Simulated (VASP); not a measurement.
Here is a VASP 6.6.1 calculation.

Contents of POSCAR:

```
MnS
1.0
    3.9865930000      0.0000000000      0.0000000000
   -1.9932960000      3.4524930000      0.0000000000
    0.0000000000      0.0000000000      6.4308250000
Mn S
2 2
Direct
    0.3333000000      0.6667000000      0.0000000000
    0.6666000000      0.3333000000      0.5000000000
    0.3333000000      0.6667000000      0.3750000000
    0.6666000000      0.3333000000      0.8750000000
```

File INCAR.step1:

```
  ALGO = Normal
  EDIFF = 1E-4
  ENCUT = 520
  GGA = PE
  ISMEAR = -1
  LASPH = T
  LCHARG = F
  LREAL = F
  LWAVE = T
  NBANDS = 27
  NELM = 80
  PREC = Accurate
  SIGMA = 0.1
```

File INCAR.step2:

```
  ALGO = Normal
  EDIFF = 1E-6
  ENCUT = 520
  ISIF = 2
  ISMEAR = -1
  ISTART = 1
  LASPH = T
  LCHARG = T
  LELF = T
  LMIXTAU = T
  LREAL = F
  LVHAR = T
  LWAVE = F
  METAGGA = R2SCAN
  NBANDS = 27
  NELM = 80
  PREC = Accurate
  SIGMA = 0.1
```

KPOINTS

```
k-points
0
Gamma
  10 10 5
```

Potentials or basis: VASP PAW PBE potentials, release 64 (Mn_pv, S).

Command:

```console
$ cat potpaw_PBE.64/Mn_pv/POTCAR potpaw_PBE.64/S/POTCAR > POTCAR
$ cp INCAR.step1 INCAR
$ mpirun -np 1 vasp_std > vasp.out
$ cp INCAR.step2 INCAR
$ mpirun -np 1 vasp_std > vasp.out
```

(1) What does it give for the largest force?

(2) Predict the pressure.

(3) What does it give for the band gap on the k mesh?

Answers

(1) 0.250 eV/Å.

(2) -20.7 GPa.

(3) zero (bands 19 and 20 overlap by 0.86 eV).

Caveat: the cell stands under tension; the PAW data sets were made with another functional, which shifts forces and pressure a little; the run has no spin polarisation; semilocal functionals often make such compounds metallic where correlation or magnetic order opens a gap, which also shifts bond lengths.

Run time: the r2SCAN single point behind this (4 atoms in its input) took 19 min of wall time on one MPI rank of Intel Xeon Platinum 8259CL (Skylake/Cascade Lake). The host was shared with other jobs, which can slow a run.
